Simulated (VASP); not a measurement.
# KCl (I4/mmm) in VASP: single point with r2SCAN

Aim: the single point of KCl with r2SCAN.

Program: VASP 6.6.1. These are calculated values, not measurements. Logs are shortened: lines on timing, memory, paths and dates and some standing lists are left out, and cuts for length are marked.

## 1. The cell of the first run

Symmetry: I4/mmm, No. 139, tetragonal system. Conventional cell: a = 4.539 Å, b = 4.539 Å, c = 6.217 Å, α = 90.00°, β = 90.00°, γ = 90.00°. Within 4.1 Å of K (site symmetry 4/mmm) lie 6 Cl at 3.11 to 3.21 Å. Cl (site symmetry 4/mmm) has 6 K at 3.11 to 3.21 Å within 4.1 Å.

## 2. Single point, r2SCAN (in-plane strain +0.02)

POSCAR reads:

```
KCl
1.0
    3.2093994000      3.2093994000      0.0000000000
   -3.2093994000      3.2093994000      0.0000000000
    0.0000000000      3.2093994000      3.1087123600
K Cl
1 1
Direct
    0.0000000000      0.0000000000      0.0000000000
    0.5000000000      0.5000000000      0.0000000000
```

INCAR.step1 reads:

```
  ALGO = Normal
  EDIFF = 1E-5
  ENCUT = 550
  GGA = PE
  GGA_COMPAT = False
  ISMEAR = 0
  LASPH = True
  LCHARG = False
  LREAL = False
  LWAVE = True
  NBANDS = 15
  NELM = 120
  PREC = Accurate
  SIGMA = 0.01
```

INCAR.step2 reads:

```
  ALGO = Normal
  EDIFF = 1E-6
  ENCUT = 550
  GGA_COMPAT = False
  ISIF = 2
  ISMEAR = 0
  ISTART = 1
  LASPH = True
  LCHARG = False
  LMIXTAU = True
  LREAL = False
  LWAVE = False
  METAGGA = R2SCAN
  NBANDS = 15
  NELM = 120
  PREC = Accurate
  SIGMA = 0.01
```

KPOINTS reads:

```
k-points
0
Gamma
  6 6 6
```

Potentials or basis: VASP PAW PBE potentials, release 64 (K_sv, Cl).

Launch:

```sh
$ cat potpaw_PBE.64/K_sv/POTCAR potpaw_PBE.64/Cl/POTCAR > POTCAR
$ cp INCAR.step1 INCAR
$ mpirun -np 1 vasp_std > vasp.out
$ cp INCAR.step2 INCAR
$ mpirun -np 1 vasp_std > vasp.out
```

OUTCAR:

```text
EDIFF = 1E-6
   ENCUT = 550
   ISIF = 2
   ISMEAR = 0
   ISTART = 1
   LASPH = True
   LREAL = False
   METAGGA = R2SCAN
   NELM = 120
   PREC = Accurate

 ion  position               nearest neighbor table
   1  0.000  0.000  0.000-   2 3.11   2 3.11   2 3.21   2 3.21   2 3.21   2 3.21
   2  0.500  0.500  0.000-   1 3.11   1 3.11   1 3.21   1 3.21   1 3.21   1 3.21

  LATTYP: Found a body centered tetragonal cell.
 ALAT       =     4.5387761586
 C/A-ratio  =     1.3698460781

  Lattice vectors:

 A1 = (   3.2093994000,   0.0000000000,  -3.1087123600)
 A2 = (  -3.2093994000,   0.0000000000,  -3.1087123600)
 A3 = (   0.0000000000,   3.2093994000,   3.1087123600)

Analysis of symmetry for initial positions (statically):
=====================================================================
 Subroutine PRICEL returns:
 Original cell was already a primitive cell.

 Routine SETGRP: Setting up the symmetry group for a
 body centered tetragonal supercell.

 Subroutine GETGRP returns: Found 16 space group operations
 (whereof 16 operations were pure point group operations)
 out of a pool of 16 trial point group operations.

The static configuration has the point symmetry D_4h.

Analysis of symmetry for dynamics (positions and initial velocities):
=====================================================================
 Subroutine PRICEL returns:
 Original cell was already a primitive cell.

 Routine SETGRP: Setting up the symmetry group for a
 body centered tetragonal supercell.

 Subroutine GETGRP returns: Found 16 space group operations
 (whereof 16 operations were pure point group operations)
 out of a pool of 16 trial point group operations.

The dynamic configuration has the point symmetry D_4h.

 Subroutine INISYM returns: Found 16 space group operations
 (whereof 16 operations are pure point group operations),
 and found     1 'primitive' translations

----------------------------------------------------------------------------------------

                                     Primitive cell

  volume of cell :      64.0410

  direct lattice vectors                    reciprocal lattice vectors
     3.209399400  3.209399400  0.000000000     0.155792389  0.155792389 -0.160838296
    -3.209399400  3.209399400  0.000000000    -0.155792389  0.155792389 -0.160838296
     0.000000000  3.209399400  3.108712360     0.000000000  0.000000000  0.321676593

  length of vectors
     4.538776159  4.538776159  4.468146936     0.272784704  0.272784704  0.321676593

  position of ions in fractional coordinates (direct lattice)
     0.000000000  0.000000000  0.000000000
     0.500000000  0.500000000  0.000000000

  ion indices of the primitive-cell ions
   primitive index   ion index
                 1           1
                 2           2

----------------------------------------------------------------------------------------

 KPOINTS: k-points

Automatic generation of k-mesh.
 Grid dimensions read from file:
 generate k-points for:    6    6    6

 Generating k-lattice:

  Cartesian coordinates                     Fractional coordinates (reciprocal lattice)
     0.025965398  0.025965398 -0.026806383     0.166666667  0.000000000  0.000000000
    -0.025965398  0.025965398 -0.026806383     0.000000000  0.166666667  0.000000000
     0.000000000  0.000000000  0.053612765     0.000000000  0.000000000  0.166666667

  Length of vectors
     0.045464117  0.045464117  0.053612765

  Shift w.r.t. Gamma in fractional coordinates (k-lattice)
     0.000000000  0.000000000  0.000000000

 Subroutine IBZKPT returns following result:
 ===========================================

 Found     30 irreducible k-points:

 Following reciprocal coordinates:
            Coordinates               Weight
  0.000000  0.000000  0.000000      1.000000
  0.166667  0.000000 -0.000000      8.000000
  0.333333  0.000000 -0.000000      8.000000
  0.500000  0.000000 -0.000000      4.000000
  0.166667  0.166667 -0.000000      8.000000
  0.333333  0.166667 -0.000000     16.000000
[... 16 lines left out ...]
 -0.333333 -0.333333  0.166667      4.000000
 -0.166667 -0.333333  0.166667     16.000000
 [... further k-points ...]
   k-points           NKPTS =     30   k-points in BZ     NKDIM =     30   number of bands    NBANDS=     15
   number of dos      NEDOS =    301   number of ions     NIONS =      2
   total plane-waves  NPLWV =  46656
   dimension x,y,z NGX =    36 NGY =   36 NGZ =   36
   dimension x,y,z NGXF=    72 NGYF=   72 NGZF=   72
   ions per type =               1   1
   NGX,Y,Z   is equivalent  to a cutoff of  13.19, 13.19, 13.39 a.u.
   NGXF,Y,Z  is equivalent  to a cutoff of  26.37, 26.37, 26.79 a.u.
 SYSTEM =  unknown system
   PREC   = accura    normal or accurate (medium, high low for compatibility)
   ISTART =      1    job   : 0-new  1-cont  2-samecut
   ICHARG =      0    charge: 1-file 2-atom 10-const
   ISPIN  =      1    spin polarized calculation?
   LNONCOLLINEAR =      F non collinear calculations
   LSORBIT =      F    spin-orbit coupling
   LASPH  =      T    aspherical Exc in radial PAW
   ENCUT  =  550.0 eV  40.42 Ry    6.36 a.u.   8.68  8.68  8.54*2*pi/ulx,y,z
   NELM   =    120;   NELMIN=  2; NELMDL=  0     # of ELM steps
   EDIFF  = 0.1E-05   stopping-criterion for ELM
   LREAL  =      F    real-space projection
   EDIFFG = 0.1E-04   stopping-criterion for IOM
   NSW    =      0    number of steps for IOM
   IBRION =     -1    ionic relax: 0-MD 1-quasi-New 2-CG
   NFREE  =      0    steps in history (QN), initial steepest desc. (CG)
   ISIF   =      2    stress and relaxation
   ISYM   =      2    0-nonsym 1-usesym 2-fastsym
   POTIM  = 0.5000    time-step for ionic-motion
   TEBEG  =    0.0;   TEEND  =   0.0 temperature during run
   PSTRESS=    0.0 pullay stress
   NELECT =      16.0000    total number of electrons
   NUPDOWN=      -1.0000    fix difference up-down
   EMIN   =  10.00;   EMAX   =-10.00  energy-range for DOS
   EFERMI =   0.00;   METHOD = LEGACY
   ISMEAR =     0;   SIGMA  =   0.01  broadening in eV -4-tet -1-fermi 0-gaus
   EFERMI_NEDOS =   21; number of points for ismear=-14 and -15
   IALGO  =     38    algorithm
   IMIX   =      4    mixing-type and parameters
     AMIX     =   0.40;   BMIX     =  1.00
     AMIX_MAG =   1.60;   BMIX_MAG =  1.00
  volume/ion in A,a.u.               =      32.02       216.08
  Fermi-wavevector in a.u.,A,eV,Ry     =   1.031087  1.948473 14.464914  1.063141
  Thomas-Fermi vector in A             =   2.165218
   LORBIT       =      0    0 simple, 1 ext, 2 COOP (PROOUT), +10 PAW based schemes
   METAGGA = R2SCAN    functional components
   LHFCALC =     F    Hartree Fock is set to
   AEXX    =    0.0000 exact exchange contribution
   IVDW    =     0    specifies the selected vdW correction
   LEPSILON=     F    determine dielectric tensor
   LRPA    =     F    only Hartree local field effects (RPA)
 non-spin polarized calculation
 Gauss-broadening in eV      SIGMA  =   0.01
  energy-cutoff  :      550.00
  volume of cell :       64.04
 maximum number of plane-waves:      1896
   NGX = 17   NGY = 17   NGZ = 17

 number of electron      15.9999999 magnetization

 Free energy of the ion-electron system (eV)
  ---------------------------------------------------
  ext. energy  EPLUGINS =         0.00000000
  ---------------------------------------------------
  free energy    TOTEN  =       -16.49975644 eV

  energy without entropy =      -16.49975644  energy(sigma->0) =      -16.49975644

 E-fermi :  -2.2398     XC(G=0):  -7.8290

 val. band max:       -2.3560269725   @ k =   0.0000   0.0000   0.0000
 cond. band min:       3.3592620059   @ k =   0.0000   0.0000   0.0000
 fundamental gap:      5.7152889784
 Fermi energy:        -2.2398491582

 k-point     1 :       0.0000    0.0000    0.0000
  band No.  band energies     occupation
      1     -30.7049      2.00000
      2     -15.0108      2.00000
      3     -13.3979      2.00000
      4     -13.3979      2.00000
      5     -13.3933      2.00000
      6      -2.3772      2.00000
      7      -2.3772      2.00000
      8      -2.3560      2.00000
      9       3.3593      0.00000
     10       6.5872      0.00000
     11       6.5872      0.00000
     12       6.7867      0.00000
     13       7.5952      0.00000
     14       7.7679      0.00000
     15      10.9017      0.00000

 k-point     2 :       0.1667    0.0000   -0.0000
  band No.  band energies     occupation
      1     -30.7027      2.00000
      2     -15.0528      2.00000
      3     -13.4009      2.00000
      4     -13.3966      2.00000
      5     -13.3392      2.00000
      6      -2.6623      2.00000
      7      -2.4546      2.00000
      8      -2.4440      2.00000
      9       3.9770      0.00000
     10       6.4225      0.00000
     11       6.9437      0.00000
     12       7.0664      0.00000
     13       7.9553      0.00000
     14       8.1462      0.00000
     15      11.9004      0.00000

 k-point     3 :       0.3333    0.0000   -0.0000
  band No.  band energies     occupation
      1     -30.6982      2.00000
      2     -15.1297      2.00000
      3     -13.4070      2.00000
      4     -13.3986      2.00000
      5     -13.2331      2.00000
      6      -3.1546      2.00000
      7      -2.6021      2.00000
      8      -2.5978      2.00000
      9       5.1754      0.00000
     10       6.4336      0.00000
     11       7.9112      0.00000
     12       7.9963      0.00000
     13       8.8637      0.00000
     14       9.1036      0.00000
     15      11.1738      0.00000

 k-point     4 :       0.5000    0.0000   -0.0000
  band No.  band energies     occupation
      1     -30.6959      2.00000
      2     -15.1653      2.00000
      3     -13.4100      2.00000
      4     -13.3996      2.00000
      5     -13.1825      2.00000
      6      -3.3698      2.00000
      7      -2.6725      2.00000
      8      -2.6712      2.00000
      9       5.6795      0.00000
     10       6.7581      0.00000
     11       8.8427      0.00000
     12       8.8888      0.00000
     13       9.5752      0.00000
     14       9.8587      0.00000
     15      10.4065      0.00000
[... 307 lines left out ...]
 k-point    22 :      -0.1667    0.5000    0.1667
  band No.  band energies     occupation
      1     -30.6955      2.00000
      2     -15.0379      2.00000
      3     -13.4491      2.00000
      4     -13.4314      2.00000
      5     -13.3252      2.00000
      6      -3.0749      2.00000
      7      -2.6595      2.00000
      8      -2.6427      2.00000
      9       5.6787      0.00000
     10       6.0027      0.00000
     11       8.2602      0.00000
     12       8.7916      0.00000
     13       9.0065      0.00000
     14       9.2354      0.00000
     15      10.1351      0.00000

 k-point    23 :      -0.3333   -0.3333    0.1667
  band No.  band energies     occupation
      1     -30.6934      2.00000
      2     -14.9687      2.00000
      3     -13.5035      2.00000
      4     -13.4636      2.00000
      5     -13.3613      2.00000
      6      -2.9498      2.00000
      7      -2.7484      2.00000
      8      -2.6998      2.00000
      9       5.4138      0.00000
     10       6.9708      0.00000
     11       7.5020      0.00000
     12       8.5917      0.00000
     13       9.2717      0.00000
     14      10.1101      0.00000
     15      10.5484      0.00000

 k-point    24 :      -0.1667   -0.3333    0.1667
  band No.  band energies     occupation
      1     -30.6938      2.00000
      2     -15.0340      2.00000
      3     -13.4650      2.00000
      4     -13.4447      2.00000
      5     -13.3139      2.00000
      6      -3.0425      2.00000
      7      -2.7945      2.00000
      8      -2.6976      2.00000
      9       6.0553      0.00000
     10       6.3146      0.00000
     11       8.1920      0.00000
     12       8.4156      0.00000
     13       9.5475      0.00000
     14      10.0706      0.00000
     15      10.2457      0.00000

 [... further k-points ...]

------------------------ aborting loop because EDIFF is reached ----------------------------------------

  FORCE on cell =-STRESS in cart. coord.  units (eV):
  Direction    XX          YY          ZZ          XY          YZ          ZX
  --------------------------------------------------------------------------------------
  -------------------------------------------------------------------------------------
  Total       -0.3380949     -0.3380949      0.1399264      0.0000000      0.0000000      0.0000000
  in kB       -8.4584556     -8.4584556      3.5006792      0.0000000      0.0000000      0.0000000
  external PRESSURE =      -4.4720773 kB  Pullay stress =       0.0000000 kB

 VOLUME and BASIS-vectors are now :
 -----------------------------------------------------------------------------
  energy-cutoff  :      550.00
  volume of cell :       64.04
      direct lattice vectors                 reciprocal lattice vectors
     3.209399400  3.209399400  0.000000000     0.155792389  0.155792389 -0.160838296
    -3.209399400  3.209399400  0.000000000    -0.155792389  0.155792389 -0.160838296
     0.000000000  3.209399400  3.108712360     0.000000000  0.000000000  0.321676593

 POSITION                                       TOTAL-FORCE (eV/Angst)
 -----------------------------------------------------------------------------------
      0.00000      0.00000      0.00000         0.000000      0.000000      0.000000
      0.00000      3.20940      0.00000        -0.000000     -0.000000      0.000000
 -----------------------------------------------------------------------------------
    total drift:                               -0.000000      0.000000     -0.000000

  FREE ENERGIE OF THE ION-ELECTRON SYSTEM (eV)
  ---------------------------------------------------
  free  energy   TOTEN  =       -16.4997564385 eV

  energy  without entropy=      -16.4997564385  energy(sigma->0) =      -16.49975644
```

It took 3.8 min on 1 thread of Intel Xeon 8259CL, shared host; peak memory 0.22 GiB.

What came out:

| Quantity | Value |
| --- | --- |
| Free energy | -16.4998 eV |
| Pressure | -0.4 GPa |
| Band gap on the k mesh | 5.72 eV |

Levels at points of the mesh, in eV from the valence-band top:
```tsv
k point	band 5	band 6	band 7	band 8	band 9	band 10	band 11	band 12
(0.00, 0.00, 0.00)	-11.04	-0.02	-0.02	0.00	5.72	8.94	8.94	9.14
(0.50, 0.00, 0.00)	-10.83	-1.01	-0.32	-0.32	8.04	9.11	11.20	11.24
(0.50, 0.50, 0.00)	-11.08	-0.68	-0.22	-0.22	7.06	9.06	10.44	11.03
(0.00, 0.00, 0.50)	-11.10	-0.63	-0.26	-0.26	7.00	9.10	10.64	11.10
```

Caveat: the cell differs from its parent crystal (in-plane strain +0.02); the PAW data sets were made with another functional, which shifts forces and pressure a little.
